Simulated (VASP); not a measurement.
Here is a VASP 6.6.1 calculation.

The input INCAR:

```
  ALGO = Normal
  EDIFF = 1E-6
  ENCUT = 520
  GGA = PS
  ISIF = 2
  ISMEAR = 0
  LASPH = True
  LCHARG = False
  LREAL = False
  LWAVE = False
  NBANDS = 16
  NELM = 100
  PREC = Accurate
  SIGMA = 0.05
```

The input KPOINTS:

```
k-points
0
Gamma
  10 10 10
```

The input POSCAR:

```
CdSe
1.0
   -0.2230800596      2.7371786459      3.0413096065
    3.0413096065     -0.2230800596      3.0413096065
    2.8182295469      2.5140985862      0.0000000000
Cd Se
1 1
Direct
    0.0000000000      0.0000000000      0.0000000000
    0.7500000000      0.7500000000      0.7500000000
```

Potentials or basis: VASP PAW PBE potentials, release 64 (Cd, Se).

Command:

```bash
$ cat potpaw_PBE.64/Cd/POTCAR potpaw_PBE.64/Se/POTCAR > POTCAR
$ mpirun -np 1 vasp_std > vasp.out
```

Estimate the pressure.

9.8 GPa.

What does it give for the band gap on the k mesh?

0.14 eV.

Estimate the largest force.

1.777 eV/Å.

Forces on the atoms (eV/Å):
```
Cd   0.000  0.000  1.777
Se   0.000  0.000 -1.777
```

Caveat: the cell differs from its parent crystal (engineering shear strain xz -0.1467, normal strain along z -0.1000); the cell stands under pressure; semilocal functionals underestimate gaps, and a narrow one can read as zero; the PAW data sets were made with another functional, which shifts forces and pressure a little.

Run time: the PBEsol single point behind this (2 atoms in its input) needed 98 s of wall time on one MPI rank of AMD EPYC 9R45 (Zen 5). The host was shared with other jobs.
